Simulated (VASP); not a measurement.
# Ho4S (P-3m1) in VASP: a series of runs

The runs below take Ho4S through relaxation of cell and atoms, with PBE.

Everything below comes from runs of VASP 6.6.1. Logs are shortened: lines on timing, memory, paths and dates and some standing lists are left out, and cuts for length are marked.

## (1) The cell of the first run

The structure is trigonal, space group P-3m1 (No. 164). Conventional cell: a = 3.654 Å, b = 3.654 Å, c = 11.914 Å, α = 90.00°, β = 90.00°, γ = 120.00°. Within 3.7 Å of Ho (site symmetry 3m) lie 3 S at 2.72 Å and 9 Ho at 3.56 to 3.65 Å. Within 4.6 Å of Ho (site symmetry 3m) lie 12 Ho at 3.47 to 3.65 Å. Within 3.7 Å of S (site symmetry -3m) lie 6 Ho at 2.72 Å and 6 S at 3.65 Å.

The cell was generated, and may not be a known phase.

## (2) Relaxation of cell and atoms, PBE

File INCAR:

```
ALGO     = Normal         # electronic algorithm
EDIFF    = 1E-7           # SCF threshold, eV
EDIFFG   = -0.01          # ionic threshold
ENCUT    = 500            # plane-wave cutoff, eV
GGA      = PE             # functional
GGA_COMPAT= False        
IBRION   = 2              # ionic algorithm
ISIF     = 3              # what is computed and relaxed
ISMEAR   = 0              # smearing method
LASPH    = True           # aspherical terms in the spheres
LCHARG   = False          # write CHGCAR
LMAXMIX  = 6              # l up to which the mixer works
LREAL    = False          # projectors in reciprocal space
LWAVE    = False          # write WAVECAR
NELM     = 200            # most SCF steps
NELMIN   = 4            
NSW      = 100            # ionic steps
PREC     = Accurate       # precision mode
SIGMA    = 0.1            # smearing width, eV
```

File KPOINTS:

```
k-points
0
Gamma
  12 12 4
```

File POSCAR:

```
Ho4S
1.0
    3.6544177792      0.0000000000      0.0000000000
   -1.8272088896      3.1648186329      0.0000000000
    0.0000000000      0.0000000000     11.9137856335
Ho S
4 1
Direct
    0.3333333333      0.6666666667      0.8563805228
    0.3333333333      0.6666666667      0.3846208172
    0.6666666667      0.3333333333      0.1436194772
    0.6666666667      0.3333333333      0.6153791828
    0.0000000000      0.0000000000      0.0000000000
```

Potentials or basis: VASP PAW PBE potentials, release 64 (Ho_3, S), 4f in core.

Command:

```sh
cat potpaw_PBE.64/Ho_3/POTCAR potpaw_PBE.64/S/POTCAR > POTCAR
mpirun -np 1 vasp_std > vasp.out
```

OUTCAR:

```text
EDIFF = 1E-7
   EDIFFG = -0.01
   ENCUT = 500
   GGA = PE
   IBRION = 2
   ISIF = 3
   ISMEAR = 0
   LASPH = True
   LREAL = False
   NELM = 200
   NELMIN = 4
   NSW = 100
   PREC = Accurate

 ion  position               nearest neighbor table
   1  0.333  0.667  0.856-   5 2.72   5 2.72   5 2.72   4 3.56   4 3.56   4 3.56
   2  0.333  0.667  0.385-   4 3.47   4 3.47   4 3.47   3 3.56   3 3.56   3 3.56
   3  0.667  0.333  0.144-   5 2.72   5 2.72   5 2.72   2 3.56   2 3.56   2 3.56
   4  0.667  0.333  0.615-   2 3.47   2 3.47   2 3.47   1 3.56   1 3.56   1 3.56
   5  0.000  0.000  0.000-   1 2.72   3 2.72   3 2.72   1 2.72   3 2.72   1 2.72

  LATTYP: Found a hexagonal cell.
 ALAT       =     3.6544177792
 C/A-ratio  =     3.2601049889

  Lattice vectors:

 A1 = (   3.6544177792,   0.0000000000,   0.0000000000)
 A2 = (  -1.8272088896,   3.1648186329,   0.0000000000)
 A3 = (   0.0000000000,   0.0000000000,  11.9137856335)

Analysis of symmetry for initial positions (statically):
=====================================================================
 Subroutine PRICEL returns:
 Original cell was already a primitive cell.

 Routine SETGRP: Setting up the symmetry group for a
 hexagonal supercell.

 Subroutine GETGRP returns: Found 12 space group operations
 (whereof 12 operations were pure point group operations)
 out of a pool of 24 trial point group operations.

The static configuration has the point symmetry D_3d.

Analysis of symmetry for dynamics (positions and initial velocities):
=====================================================================
 Subroutine PRICEL returns:
 Original cell was already a primitive cell.

 Routine SETGRP: Setting up the symmetry group for a
 hexagonal supercell.

 Subroutine GETGRP returns: Found 12 space group operations
 (whereof 12 operations were pure point group operations)
 out of a pool of 24 trial point group operations.

The dynamic configuration has the point symmetry D_3d.

 Subroutine INISYM returns: Found 12 space group operations
 (whereof 12 operations are pure point group operations),
 and found     1 'primitive' translations

----------------------------------------------------------------------------------------

                                     Primitive cell

  volume of cell :     137.7897

  direct lattice vectors                    reciprocal lattice vectors
     3.654417779  0.000000000  0.000000000     0.273641401  0.157986936  0.000000000
    -1.827208890  3.164818633  0.000000000     0.000000000  0.315973873  0.000000000
     0.000000000  0.000000000 11.913785633     0.000000000  0.000000000  0.083936377

  length of vectors
     3.654417779  3.654417779 11.913785633     0.315973873  0.315973873  0.083936377

  position of ions in fractional coordinates (direct lattice)
     0.333333333  0.666666667  0.856380523
     0.333333333  0.666666667  0.384620817
     0.666666667  0.333333333  0.143619477
     0.666666667  0.333333333  0.615379183
     0.000000000  0.000000000  0.000000000

  ion indices of the primitive-cell ions
   primitive index   ion index
                 1           1
                 2           2
                 3           3
                 4           4
                 5           5

----------------------------------------------------------------------------------------

 KPOINTS: k-points

Automatic generation of k-mesh.
 Grid dimensions read from file:
 generate k-points for:   12   12    4

 Generating k-lattice:

  Cartesian coordinates                     Fractional coordinates (reciprocal lattice)
     0.022803450  0.013165578  0.000000000     0.083333333  0.000000000  0.000000000
     0.000000000  0.026331156  0.000000000     0.000000000  0.083333333  0.000000000
     0.000000000  0.000000000  0.020984094     0.000000000  0.000000000  0.250000000

  Length of vectors
     0.026331156  0.026331156  0.020984094

  Shift w.r.t. Gamma in fractional coordinates (k-lattice)
     0.000000000  0.000000000  0.000000000

 Subroutine IBZKPT returns following result:
 ===========================================

 Found     69 irreducible k-points:

 Following reciprocal coordinates:
            Coordinates               Weight
  0.000000  0.000000  0.000000      1.000000
  0.083333 -0.000000  0.000000      6.000000
  0.166667 -0.000000  0.000000      6.000000
  0.250000 -0.000000  0.000000      6.000000
  0.333333 -0.000000  0.000000      6.000000
  0.416667  0.000000  0.000000      6.000000
[... 16 lines left out ...]
  0.166667 -0.000000  0.250000      6.000000
  0.000000  0.166667  0.250000      6.000000
 [... further k-points ...]
   k-points           NKPTS =     69   k-points in BZ     NKDIM =     69   number of bands    NBANDS=     25
   number of dos      NEDOS =    301   number of ions     NIONS =      5
   total plane-waves  NPLWV =  70560
   dimension x,y,z NGX =    28 NGY =   28 NGZ =   90
   dimension x,y,z NGXF=    56 NGYF=   56 NGZF=  180
   ions per type =               4   1
   NGX,Y,Z   is equivalent  to a cutoff of  12.74, 12.74, 12.56 a.u.
   NGXF,Y,Z  is equivalent  to a cutoff of  25.48, 25.48, 25.12 a.u.
 SYSTEM =  unknown system
   PREC   = accura    normal or accurate (medium, high low for compatibility)
   ISTART =      0    job   : 0-new  1-cont  2-samecut
   ICHARG =      2    charge: 1-file 2-atom 10-const
   ISPIN  =      1    spin polarized calculation?
   LNONCOLLINEAR =      F non collinear calculations
   LSORBIT =      F    spin-orbit coupling
   LASPH  =      T    aspherical Exc in radial PAW
   ENCUT  =  500.0 eV  36.75 Ry    6.06 a.u.   6.66  6.66 21.72*2*pi/ulx,y,z
   NELM   =    200;   NELMIN=  4; NELMDL= -5     # of ELM steps
   EDIFF  = 0.1E-06   stopping-criterion for ELM
   LREAL  =      F    real-space projection
   EDIFFG = -.1E-01   stopping-criterion for IOM
   NSW    =    100    number of steps for IOM
   IBRION =      2    ionic relax: 0-MD 1-quasi-New 2-CG
   NFREE  =      1    steps in history (QN), initial steepest desc. (CG)
   ISIF   =      3    stress and relaxation
   ISYM   =      2    0-nonsym 1-usesym 2-fastsym
   POTIM  = 0.5000    time-step for ionic-motion
   TEBEG  =    0.0;   TEEND  =   0.0 temperature during run
   PSTRESS=    0.0 pullay stress
   NELECT =      42.0000    total number of electrons
   NUPDOWN=      -1.0000    fix difference up-down
   EMIN   =  10.00;   EMAX   =-10.00  energy-range for DOS
   EFERMI =   0.00;   METHOD = LEGACY
   ISMEAR =     0;   SIGMA  =   0.10  broadening in eV -4-tet -1-fermi 0-gaus
   EFERMI_NEDOS =   21; number of points for ismear=-14 and -15
   IALGO  =     38    algorithm
   IMIX   =      4    mixing-type and parameters
     AMIX     =   0.40;   BMIX     =  1.00
     AMIX_MAG =   1.60;   BMIX_MAG =  1.00
  volume/ion in A,a.u.               =      27.56       185.97
  Fermi-wavevector in a.u.,A,eV,Ry     =   1.101757  2.082018 16.515671  1.213868
  Thomas-Fermi vector in A             =   2.238189
   LORBIT       =      0    0 simple, 1 ext, 2 COOP (PROOUT), +10 PAW based schemes
   GGA     = PE    functional components
   LHFCALC =     F    Hartree Fock is set to
   AEXX    =    0.0000 exact exchange contribution
   IVDW    =     0    specifies the selected vdW correction
   LEPSILON=     F    determine dielectric tensor
   LRPA    =     F    only Hartree local field effects (RPA)
 conjugate gradient relaxation of ions
 non-spin polarized calculation
 Gauss-broadening in eV      SIGMA  =   0.10
  energy-cutoff  :      500.00
  volume of cell :      137.79
 maximum number of plane-waves:      3532
 NGX is ok and might be reduce to    28

--------------------------------------- Ionic step        1  -------------------------------------------

 number of electron      41.9999999 magnetization

 Free energy of the ion-electron system (eV)
  ---------------------------------------------------
  ext. energy  EPLUGINS =         0.00000000
  ---------------------------------------------------
  free energy    TOTEN  =       -25.95508624 eV

  energy without entropy =      -25.91750402  energy(sigma->0) =      -25.93629513

 E-fermi :   3.7462     XC(G=0): -10.0204

 val. band max:        3.7366203405   @ k =   0.3333   0.1667   0.5000
 cond. band min:       3.7538642816   @ k =   0.3333   0.1667   0.0000
 fundamental gap:      0.0172439411
 Fermi energy:         3.7462362366

 k-point     1 :       0.0000    0.0000    0.0000
  band No.  band energies     occupation
      1     -20.6822      2.00000
      2     -20.4790      2.00000
      3     -20.3219      2.00000
      4     -20.2365      2.00000
      5     -20.2365      2.00000
      6     -20.2282      2.00000
[... 661 lines left out ...]
     24       5.2014      0.00000
     25       5.6111      0.00000

 [... further k-points ...]
[... 5 lines left out ...]
  --------------------------------------------------------------------------------------
  -------------------------------------------------------------------------------------
  Total        0.6311288      0.6311288      0.9462049      0.0000000     -0.0000000     -0.0000000
  in kB        7.3385756      7.3385756     11.0021852      0.0000000     -0.0000000     -0.0000000
  external PRESSURE =       8.5597788 kB  Pullay stress =       0.0000000 kB
[... 219 lines left out ...]
  energy  without entropy=      -25.9226563740  energy(sigma->0) =      -25.94184541

--------------------------------------- Ionic step        7  -------------------------------------------

 number of electron      41.9999997 magnetization

 Free energy of the ion-electron system (eV)
  ---------------------------------------------------
  ext. energy  EPLUGINS =         0.00000000
  ---------------------------------------------------
  free energy    TOTEN  =       -25.96108216 eV

  energy without entropy =      -25.92268995  energy(sigma->0) =      -25.94188605

 E-fermi :   3.6673     XC(G=0):  -9.9574

 val. band max:        3.6615113698   @ k =   0.2500   0.1667   0.2500
 cond. band min:       3.6702199645   @ k =   0.3333   0.1667   0.0000
 fundamental gap:      0.0087085947
 Fermi energy:         3.6672670878

 k-point     1 :       0.0000    0.0000    0.0000
  band No.  band energies     occupation
      1     -20.7880      2.00000
      2     -20.6001      2.00000
      3     -20.4354      2.00000
      4     -20.3678      2.00000
      5     -20.3678      2.00000
      6     -20.3602      2.00000
[... 661 lines left out ...]
     24       5.1107      0.00000
     25       5.5104      0.00000

 [... further k-points ...]
[... 5 lines left out ...]
  --------------------------------------------------------------------------------------
  -------------------------------------------------------------------------------------
  Total        0.0151403      0.0151403     -0.0187832     -0.0000000      0.0000000      0.0000000
  in kB        0.1734237      0.1734237     -0.2151506     -0.0000000      0.0000000      0.0000000
  external PRESSURE =       0.0438989 kB  Pullay stress =       0.0000000 kB
[... 20 lines left out ...]
  FREE ENERGIE OF THE ION-ELECTRON SYSTEM (eV)
  ---------------------------------------------------
  free  energy   TOTEN  =       -25.9610821594 eV

  energy  without entropy=      -25.9226899463  energy(sigma->0) =      -25.94188605

 reached required accuracy - stopping structural energy minimisation
```

It took 11 min on 1 thread of Intel Xeon 6975P-C (Granite Rapids), shared host; peak memory 0.39 GiB.

What came out:

```
Free energy                           : -25.9611 eV
Relaxed volume                        : 27.97 Å³/atom
Relaxed cell                          : a = 3.667 Å, b = 3.667 Å, c = 12.009 Å, α = 90.00°, β = 90.00°, γ = 120.00°
Space group after relaxing (to 0.1 Å) : P-3m1 (No. 164)
Energy gained by relaxing             : 1.2 meV/atom
Ionic steps                           : 7
Pressure after relaxing               : 0.0 GPa
Largest force after relaxing          : 0.008 eV/Å
Band gap on the k mesh                : zero (bands 21 and 22 overlap by 0.95 eV)
```

Forces in eV/Å, atoms in the order of the input:
```
Ho   0.000  0.000  0.008
Ho   0.000  0.000 -0.006
Ho   0.000  0.000 -0.008
Ho   0.000  0.000  0.006
S    0.000  0.000  0.000
```

Step by step:
| step | energy change (eV) | largest force (eV/Å) | pressure (GPa) | volume (Å³) |
| --- | --- | --- | --- | --- |
| 1 | 0.0000 | 0.0385 | 0.86 | 137.79 |
| 2 | -0.0047 | 0.0370 | -0.36 | 140.75 |
| 3 | -0.0057 | 0.0257 | -0.01 | 139.86 |
| 4 | -0.0059 | 0.0197 | 0.00 | 139.85 |
| 5 | -0.0059 | 0.0114 | 0.01 | 139.84 |
| 6 | -0.0059 | 0.0112 | 0.01 | 139.84 |
| 7 | -0.0060 | 0.0080 | 0.00 | 139.87 |

Final structure:
```xyz
5
Lattice="3.6673 0.0000 0.0000 -1.8337 3.1760 0.0000 0.0000 0.0000 12.0089" Properties=species:S:1:pos:R:3 pbc="T T T"
Ho    0.0000    2.1173   10.2855
Ho    0.0000    2.1173    4.6143
Ho    1.8337    1.0587    1.7234
Ho    1.8337    1.0587    7.3946
S    -1.8337    3.1760    0.0000
```

Caveat: spin-orbit coupling is left out, which moves the levels of the heavy elements; the 4f electrons are frozen in the core, so they carry no moment and show no levels; the run has no spin polarisation. Spin polarisation is off, so any magnetic state and its effect on volume and gap are missing.

## (3) Relaxation of cell and atoms, PBE

This run uses another cell than the first one, of 27.77 Å³/atom.

File INCAR:

```
SYSTEM = Ho4S
PREC = Accurate
ENCUT = 500
EDIFF = 1E-7
ISMEAR = 0
SIGMA = 0.1
LREAL = .False.
LASPH = .True.
NELM = 200
ALGO = Normal
ISIF = 3
LWAVE = .False.
LCHARG = .False.
GGA = PE
IBRION = 2
NSW = 80
EDIFFG = -0.001
GGA_COMPAT = .False.
NELMIN = 4
LMAXMIX = 6
```

File KPOINTS:

```
Automatic mesh
0
Gamma
  12 12 4
  0 0 0
```

File POSCAR:

```
Ho4S
1.0
    3.6588959605      0.0000000000      0.0000000000
   -1.8294479802      3.1686968516      0.0000000000
    0.0000000000      0.0000000000     11.9741640021
Ho S
4 1
Direct
    0.3333333333      0.6666666667      0.8563483910
    0.3333333333      0.6666666667      0.3842481146
    0.6666666667      0.3333333333      0.1436516090
    0.6666666667      0.3333333333      0.6157518854
    0.0000000000      0.0000000000      0.0000000000
```

Potentials or basis: VASP PAW PBE potentials, release 64 (Ho_3, S), 4f in core.

Command:

```sh
cat potpaw_PBE.64/Ho_3/POTCAR potpaw_PBE.64/S/POTCAR > POTCAR
mpirun -np 1 vasp_std > vasp.out
```

Wall time 18 min (1 thread of Intel Xeon 6975P-C (Granite Rapids), shared host); peak memory 0.38 GiB.

The run converged. Its results:

* Free energy: -25.9612 eV
* Relaxed volume: 27.98 Å³/atom
* Relaxed cell: a = 3.668 Å, b = 3.668 Å, c = 12.007 Å, α = 90.00°, β = 90.00°, γ = 120.00°
* Space group after relaxing (to 0.1 Å): P-3m1 (No. 164)
* Energy gained by relaxing: 0.3 meV/atom
* Ionic steps: 17
* Pressure after relaxing: 0.0 GPa
* Band gap on the k mesh: zero (bands 21 and 22 overlap by 0.94 eV)

Step by step:
| step | energy change (eV) | largest force (eV/Å) | pressure (GPa) | volume (Å³) |
| --- | --- | --- | --- | --- |
| 1 | 0.0000 | 0.0043 | 0.42 | 138.83 |
| 2 | -0.0011 | 0.0265 | -0.17 | 140.29 |
| 3 | -0.0013 | 0.0173 | 0.00 | 139.85 |
| 4 | -0.0013 | 0.0177 | 0.00 | 139.87 |
| 5 | -0.0014 | 0.0140 | -0.01 | 139.89 |
| 6 | -0.0014 | 0.0038 | -0.01 | 139.93 |
| 7 | -0.0014 | 0.0036 | 0.00 | 139.94 |
| 8 | -0.0014 | 0.0026 | 0.00 | 139.91 |
| 9 | -0.0014 | 0.0018 | 0.00 | 139.91 |
| 10 | -0.0014 | 0.0018 | 0.01 | 139.90 |
| 11 | -0.0014 | 0.0023 | 0.01 | 139.91 |
| 12 | -0.0014 | 0.0024 | 0.01 | 139.91 |
| 13 | -0.0014 | 0.0023 | 0.01 | 139.91 |
| 14 | -0.0014 | 0.0007 | 0.00 | 139.93 |
| 15 | -0.0014 | 0.0012 | -0.01 | 139.93 |
| 16 | -0.0014 | 0.0014 | 0.00 | 139.93 |
| 17 | -0.0014 | 0.0006 | 0.00 | 139.92 |

Final structure:
```
Ho S
1.0
     3.66818    0.00000    0.00000
    -1.83409    3.17674    0.00000
     0.00000    0.00000   12.00737
Ho S
4 1
Cartesian
  0.0000 2.1178 10.2860
  0.0000 2.1178 4.6124
  1.8341 1.0589 1.7214
  1.8341 1.0589 7.3950
  0.0000 0.0000 0.0000
```

Levels at points of the mesh, in eV from the Fermi level:
| k point | band 18 | band 19 | band 20 | band 21 | band 22 | band 23 | band 24 | band 25 |
| --- | --- | --- | --- | --- | --- | --- | --- | --- |
| (0.00, 0.00, 0.00) | -2.91 | -1.91 | -0.25 | 0.56 | 1.31 | 1.31 | 1.80 | 1.80 |
| (0.50, 0.00, 0.00) | -1.59 | -1.48 | -0.41 | -0.14 | -0.09 | 0.56 | 0.70 | 1.44 |
| (0.00, 0.00, 0.50) | -3.35 | -1.67 | -0.17 | 0.75 | 1.28 | 1.37 | 1.37 | 1.67 |
| (0.50, 0.00, 0.50) | -1.50 | -1.43 | -0.60 | -0.29 | -0.16 | 0.70 | 0.99 | 1.68 |

Caveat: spin-orbit coupling is left out, which moves the levels of the heavy elements; the 4f electrons are frozen in the core, so they carry no moment and show no levels; the run has no spin polarisation.
